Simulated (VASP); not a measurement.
# Hf2CO2: single point with PBEsol

Hf2CO2, a slab with vacuum:

```xyz
5
Lattice="3.2428 0.0000 0.0000 -1.6214 2.8083 0.0000 0.0000 0.0000 25.9800" Properties=species:S:1:pos:R:3 pbc="T T T"
O     0.0000    0.0000   13.8143
O     0.0000    1.8722   18.4209
Hf    0.0000    1.8722   14.7402
Hf    0.0000    0.0000   17.4926
C     1.6214    0.9361   16.1162
```

```yaml
Program: VASP 6.6.1
Task: single point
Functional: PBEsol
Potentials_or_basis: VASP PAW PBE potentials, release 64 (O, Hf_pv, C)
Cutoff: 520 eV
k_mesh: 12 × 12 × 1
Occupations: gaussian, width 0.04 eV
Spin: no spin polarisation
Dipole_correction: yes
Further_INCAR_settings: ALGO = Normal; EDIFF = 1e-06; NBANDS = 26; NELMDL = -8
```

```json
{"Largest force": "0.187 eV/Å", "Band gap on the k mesh": "0.93 eV (least direct gap 2.08 eV)"}
```

Forces in eV/Å, atoms in the order of the input:
```
O    0.000  0.000  0.151
O    0.000  0.000 -0.187
Hf   0.000  0.000  0.108
Hf   0.000  0.000 -0.081
C    0.000  0.000  0.008
```

Levels at points of the mesh, in eV from the valence-band top:
```tsv
k point	band 15	band 16	band 17	band 18	band 19	band 20	band 21	band 22
(0.00, 0.00, 0.00)	-4.41	-1.50	0.00	0.00	2.23	2.23	2.56	3.90
(0.50, 0.00, 0.00)	-3.82	-3.15	-1.55	-1.15	0.93	3.49	4.73	4.86
```

It took 2.9 min on 1 thread of Intel(R) Xeon(R) Platinum 8375C CPU @ 2.90GHz (Ice Lake) (shared host), peak memory 0.39 GiB.

Caveat: the PAW data sets were made with another functional, which shifts forces and pressure a little; spin-orbit coupling is left out, which moves the levels of the heavy elements.
